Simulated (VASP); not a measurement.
# Si96C97 (a cell with a defect) in VASP: a series of runs, part 2 of 2

VASP 6.6.1.

## Step 3: Single point, PBEsol

File INCAR:

```
PREC = Accurate ; ENCUT = 520
EDIFF = 1E-6 ; ISMEAR = -1
SIGMA = 0.05 ; LREAL = Auto
LASPH = True ; NELM = 100
ALGO = Normal ; ISIF = 2
LWAVE = False ; LCHARG = True
GGA = PS ; LELF = True
LVHAR = True ; NBANDS = 488
ISYM = 0 ; LUSENCCL = False
```

File KPOINTS:

```
Automatic mesh
0
Gamma
  1 1 1
  0.25 0.25 0.25
```

POSCAR is that of step 2.

Potentials or basis: VASP PAW PBE potentials, release 64 (Si, C).

Run with:

```bash
$ cat potpaw_PBE.64/Si/POTCAR potpaw_PBE.64/C/POTCAR > POTCAR
$ mpirun -np 1 vasp_std > vasp.out
```

OUTCAR:

```text
PREC = Accurate
   ENCUT = 520
   EDIFF = 1E-6
   ISMEAR = -1
   LREAL = Auto
   LASPH = True
   NELM = 100
   ISIF = 2
   GGA = PS
   ISYM = 0

 ion  position               nearest neighbor table
   1  0.000  0.001  0.500- 159 1.88 145 1.88 168 1.88 121 1.89  15 3.05  16 3.06  10 3.07   2 3.08
                            25 3.08  39 3.08  61 3.08   3 3.08  48 3.08  49 3.08  60 3.08  24 3.08
   2  0.250  0.000  0.500- 146 1.88 159 1.88 164 1.88 122 1.89   6 3.06  15 3.07  20 3.07   1 3.08
                             3 3.08  39 3.08  44 3.08  51 3.08  49 3.08  66 3.08   5 3.08  26 3.08
   3  0.126  0.167  0.500- 147 1.88 146 1.88 145 1.88 123 1.89   4 3.07  27 3.07   6 3.08   2 3.08
                            16 3.08  26 3.08   1 3.08  52 3.08  25 3.08  49 3.08  50 3.08   7 3.10
   4  0.001  0.333  0.500- 160 1.88 147 1.88 148 1.89 124 1.89   8 3.05   3 3.07  27 3.07  50 3.08
                            16 3.08  40 3.08  67 3.08  28 3.08  17 3.09  53 3.09  21 3.09   7 3.11
   5  0.500  0.999  0.500- 149 1.87 164 1.88 167 1.88 125 1.89  11 3.05   6 3.06  23 3.07  20 3.07
                            47 3.08  44 3.08  70 3.08   2 3.08  51 3.08  55 3.09  29 3.09  10 3.09
   6  0.376  0.165  0.499- 150 1.87 146 1.88 149 1.88 126 1.89  12 3.03   2 3.06   5 3.06  26 3.07
                            29 3.07   3 3.08  51 3.08  30 3.09  52 3.09   7 3.10  11 3.10  56 3.10
   7  0.253  0.334  0.499- 127 1.88 151 1.90 150 1.90 147 1.90  57 3.05  12 3.07  31 3.07  30 3.08
                            52 3.09  27 3.09   6 3.10  13 3.10  53 3.10   3 3.10   4 3.11   8 3.14
   8  0.118  0.501  0.501- 151 1.85 148 1.86 152 1.89 128 1.89  13 2.80  21 2.99   9 3.05  54 3.05
                             4 3.05  28 3.06  53 3.08  32 3.08  31 3.13  14 3.14   7 3.14
   9  0.998  0.668  0.500- 153 1.88 152 1.88 165 1.88 129 1.89   8 3.05  14 3.05  24 3.06  22 3.06
                            71 3.07  21 3.08  33 3.08  45 3.08  15 3.09  59 3.09  32 3.09  54 3.09
  10  0.751  0.999  0.500- 154 1.87 168 1.88 167 1.88 130 1.89  11 3.03  24 3.05   1 3.07  23 3.07
                            48 3.07  72 3.07  61 3.08  47 3.08  16 3.09   5 3.09  34 3.09  55 3.09
  11  0.628  0.163  0.500- 155 1.84 154 1.87 149 1.88 131 1.89  10 3.03  12 3.05   5 3.05  16 3.06
                            34 3.06  55 3.06  62 3.08  29 3.08  17 3.09  35 3.10   6 3.10  56 3.10
  12  0.502  0.328  0.502- 150 1.89 132 1.90 156 1.90 193 1.90 155 1.90   6 3.03  56 3.03  11 3.05
                            17 3.05  35 3.06   7 3.07  63 3.07  57 3.07  30 3.10
  13  0.345  0.514  0.516- 193 1.72 157 1.84 133 1.88 151 1.88  14 2.79   8 2.80  58 2.82  57 3.09
                             7 3.10  19 3.10  64 3.10  37 3.11  31 3.13
  14  0.246  0.671  0.501- 158 1.86 157 1.87 152 1.89 134 1.89  13 2.79  15 3.02   9 3.05  20 3.05
                            59 3.05  38 3.06  65 3.08  32 3.09  19 3.12  37 3.12   8 3.14
  15  0.123  0.835  0.500- 158 1.87 159 1.87 153 1.88 135 1.89  14 3.02   1 3.05  24 3.06   2 3.07
                            60 3.07  39 3.08  66 3.08  33 3.08   9 3.09  38 3.09  59 3.09  20 3.09
  16  0.876  0.166  0.500- 145 1.88 160 1.88 154 1.88 136 1.89  11 3.06   1 3.06  17 3.06  25 3.08
                            61 3.08   3 3.08   4 3.08  34 3.08  40 3.08  62 3.08  50 3.09  10 3.09
  17  0.750  0.332  0.499- 155 1.88 160 1.88 137 1.89 161 1.90  12 3.05  35 3.06  16 3.06  40 3.07
                            62 3.08  18 3.08  63 3.08   4 3.09  11 3.09  67 3.10  41 3.10  21 3.10
  18  0.634  0.502  0.498- 161 1.85 156 1.86 162 1.87 138 1.89  21 2.98  22 3.01  68 3.03  41 3.04
                            42 3.07  17 3.08  63 3.12  19 3.13
  19  0.499  0.667  0.501- 163 1.88 157 1.88 139 1.88 162 1.89  64 3.07  20 3.07  23 3.07  69 3.08
                            37 3.08  43 3.08  65 3.08  22 3.08  13 3.10  42 3.11  14 3.12  18 3.13
  20  0.374  0.834  0.500- 164 1.88 158 1.88 163 1.89 140 1.89  14 3.05   5 3.07   2 3.07  19 3.07
                            38 3.08  70 3.08  23 3.08  44 3.08  66 3.08  43 3.09  65 3.09  15 3.09
  21  0.875  0.500  0.500- 161 1.86 148 1.86 141 1.89 165 1.89  18 2.98   8 2.99   9 3.08  68 3.08
                            54 3.08  28 3.08  67 3.08  45 3.09   4 3.09  41 3.09  22 3.09  17 3.10
  22  0.749  0.668  0.499- 166 1.88 165 1.88 142 1.89 162 1.89  18 3.01   9 3.06  23 3.07  24 3.07
                            46 3.08  68 3.08  71 3.08  19 3.08  45 3.09  69 3.09  42 3.09  21 3.09
  23  0.625  0.833  0.500- 167 1.88 166 1.88 163 1.88 143 1.89   5 3.07  22 3.07  10 3.07  19 3.07
                            24 3.08  43 3.08  69 3.08  20 3.08  47 3.08  72 3.08  70 3.08  46 3.09
  24  0.875  0.834  0.500- 168 1.87 153 1.88 166 1.88 144 1.89  10 3.05   9 3.06  15 3.06  22 3.07
[... 391 lines left out ...]
   NSW    =      0    number of steps for IOM
   IBRION =     -1    ionic relax: 0-MD 1-quasi-New 2-CG
   NFREE  =      0    steps in history (QN), initial steepest desc. (CG)
   ISIF   =      2    stress and relaxation
   ISYM   =      0    0-nonsym 1-usesym 2-fastsym
   POTIM  = 0.5000    time-step for ionic-motion
   TEBEG  =    0.0;   TEEND  =   0.0 temperature during run
   PSTRESS=    0.0 pullay stress
   NELECT =     772.0000    total number of electrons
   NUPDOWN=      -1.0000    fix difference up-down
   EMIN   =  10.00;   EMAX   =-10.00  energy-range for DOS
   EFERMI =   0.00;   METHOD = LEGACY
   ISMEAR =    -1;   SIGMA  =   0.05  broadening in eV -4-tet -1-fermi 0-gaus
   EFERMI_NEDOS =   21; number of points for ismear=-14 and -15
   IALGO  =     38    algorithm
   IMIX   =      4    mixing-type and parameters
     AMIX     =   0.40;   BMIX     =  1.00
     AMIX_MAG =   1.60;   BMIX_MAG =  1.00
  volume/ion in A,a.u.               =      10.28        69.38
  Fermi-wavevector in a.u.,A,eV,Ry     =   1.195141  2.258489 19.434051  1.428362
  Thomas-Fermi vector in A             =   2.331114
   LORBIT       =      0    0 simple, 1 ext, 2 COOP (PROOUT), +10 PAW based schemes
   GGA     = PS    functional components
   LHFCALC =     F    Hartree Fock is set to
   AEXX    =    0.0000 exact exchange contribution
   IVDW    =     0    specifies the selected vdW correction
   LEPSILON=     F    determine dielectric tensor
   LRPA    =     F    only Hartree local field effects (RPA)
 non-spin polarized calculation
  energy-cutoff  :      520.00
  volume of cell :     1984.19
 maximum number of plane-waves:     53408
 NGX is ok and might be reduce to    96

 number of electron     772.0000010 magnetization

 Free energy of the ion-electron system (eV)
  ---------------------------------------------------
  ext. energy  EPLUGINS =         0.00000000
  ---------------------------------------------------
  free energy    TOTEN  =     -1531.27153363 eV

  energy without entropy =    -1531.27054861  energy(sigma->0) =    -1531.27104112

 E-fermi :   9.5374     XC(G=0): -11.5247

 val. band max:        9.1717976779   @ k =   0.2500   0.2500   0.2500
 cond. band min:       9.9052756385   @ k =   0.2500   0.2500   0.2500
 fundamental gap:      0.7334779606
 Fermi energy:         9.5374379991

 k-point     1 :       0.2500    0.2500    0.2500
  band No.  band energies     occupation
      1      -7.6517      2.00000
      2      -7.1392      2.00000
      3      -6.9204      2.00000
      4      -6.7575      2.00000
      5      -6.5982      2.00000
      6      -6.5308      2.00000
[... 1593 lines left out ...]
    397      11.2836      0.00000
    398      11.3110      0.00000
 [bands above 398 left out]

------------------------ aborting loop because EDIFF is reached ----------------------------------------

  FORCE on cell =-STRESS in cart. coord.  units (eV):
  Direction    XX          YY          ZZ          XY          YZ          ZX
  --------------------------------------------------------------------------------------
  -------------------------------------------------------------------------------------
  Total       21.0230709     22.7446081     13.1731205     -7.6541373      1.8144209     -3.9526276
  in kB       16.9755003     18.3655900     10.6369004     -6.1804867      1.4650906     -3.1916285
  external PRESSURE =      15.3259969 kB  Pullay stress =       0.0000000 kB

 VOLUME and BASIS-vectors are now :
 -----------------------------------------------------------------------------
  energy-cutoff  :      520.00
  volume of cell :     1984.19
      direct lattice vectors                 reciprocal lattice vectors
    12.312272000  0.000000000  0.000000000     0.081219778  0.000000000  0.000000000
     0.000000000 15.994110000  0.000000000     0.000000000  0.062523016  0.000000000
     0.000000000  0.000000000 10.075947000     0.000000000  0.000000000  0.099246254

 POSITION                                       TOTAL-FORCE (eV/Angst)
 -----------------------------------------------------------------------------------
      0.00026      0.01025      5.03612        -0.004755      0.001192      0.001429
      3.07607      0.00197      5.03606        -0.002698     -0.002706     -0.000705
      1.55023      2.67364      5.03317        -0.001836     -0.002685      0.001021
      0.01070      5.32609      5.03443        -0.003757      0.006882     -0.003045
      6.15926     15.98611      5.03591        -0.000693     -0.002430      0.001303
      4.62579      2.64491      5.02434         0.000390     -0.003185      0.001455
[... 185 lines left out ...]
      9.23025     14.21643      9.45128         0.001691     -0.001991      0.001411
      5.38438      6.95800      4.94561        -0.037414      0.008327      0.020750
 -----------------------------------------------------------------------------------
    total drift:                                0.025974      0.073633     -0.026165

  FREE ENERGIE OF THE ION-ELECTRON SYSTEM (eV)
  ---------------------------------------------------
  free  energy   TOTEN  =     -1531.2715336251 eV

  energy  without entropy=    -1531.2705486109  energy(sigma->0) =    -1531.27104112
```

Wall time 7.6 min (1 × NVIDIA H100 80GB with 1 thread of AMD EPYC 7R13 (Zen 3), shared host); peak memory 3.6 GiB.

Results:

```
Free energy            : -1531.2715 eV
Pressure               : 1.5 GPa
Largest force          : 0.062 eV/Å
Band gap on the k mesh : 0.73 eV
```

Caveat: the PAW data sets were made with another functional, which shifts forces and pressure a little.
